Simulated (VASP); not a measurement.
Write the native input for VASP 6.6.1 that does the following.

- Task: single point
- Functional: PBE
- Potentials or basis: VASP PAW PBE potentials, release 64 (La, N, O)
- Cutoff: 600 eV
- k mesh: 3 × 3 × 5
- Occupations: gaussian, width 0.2 eV
- Spin: no spin polarisation
- Dipole correction: no
- Further INCAR settings: ALGO = Normal; EDIFF = 1e-06; NBANDS = 30

The structure of La2N3O lies in POSCAR:

```
La2N3O
1.0
    3.6155708566     -4.5947867953      0.0000000000
    3.6155708566      4.5947867953      0.0000000000
    0.0000000000      0.0000000000      3.6214169416
La N O
2 3 1
Direct
    0.2673212345      0.7326787655      0.0000000000
    0.7326787655      0.2673212345      0.0000000000
    0.0000000000      0.0000000000      0.0000000000
    0.5000000000      0.0000000000      0.5000000000
    0.0000000000      0.5000000000      0.5000000000
    0.5000000000      0.5000000000      0.0000000000
```

The cell was generated, and may not be a known phase.

One way to write it, as run:

INCAR

```
SYSTEM = La2N3O
PREC     = Accurate       ! precision mode
ENCUT    = 600            ! plane-wave cutoff, eV
EDIFF    = 1E-6           ! SCF threshold, eV
ISMEAR   = 0              ! smearing method
SIGMA    = 0.2            ! smearing width, eV
LREAL    = .FALSE.        ! projectors in reciprocal space
LASPH    = .TRUE.         ! aspherical terms in the spheres
NELM     = 200            ! most SCF steps
ALGO     = Normal         ! electronic algorithm
ISIF     = 2              ! what is computed and relaxed
LWAVE    = .FALSE.        ! write WAVECAR
LCHARG   = .FALSE.        ! write CHGCAR
GGA      = PE             ! functional
NBANDS   = 30             ! bands
GGA_COMPAT= .FALSE.      
LMAXMIX  = 6              ! l up to which the mixer works
```

KPOINTS

```
regular mesh
0
G
  3 3 5
  0 0 0
```

Potentials or basis: VASP PAW PBE potentials, release 64 (La, N, O).

Launch:

```bash
$ cat potpaw_PBE.64/La/POTCAR potpaw_PBE.64/N/POTCAR potpaw_PBE.64/O/POTCAR > POTCAR
$ mpirun -np 1 vasp_std > vasp.out
```

Results of the run:

```
Pressure               : -0.1 GPa
Largest force          : 0.012 eV/Å
Band gap on the k mesh : zero (an odd number of electrons rules out a gap without spin polarisation)
```

Caveat: the k points lie up to 0.37 Å⁻¹ apart, too coarse for converged energies and pressures of a metal; spin-orbit coupling is left out, which moves the levels of the heavy elements; an odd number of electrons without spin polarisation forces a metal; a magnetic or distorted state may lie lower.

Wall time 2.2 min on 1 thread of Intel Xeon 8481C (shared host), peak memory 0.28 GiB.
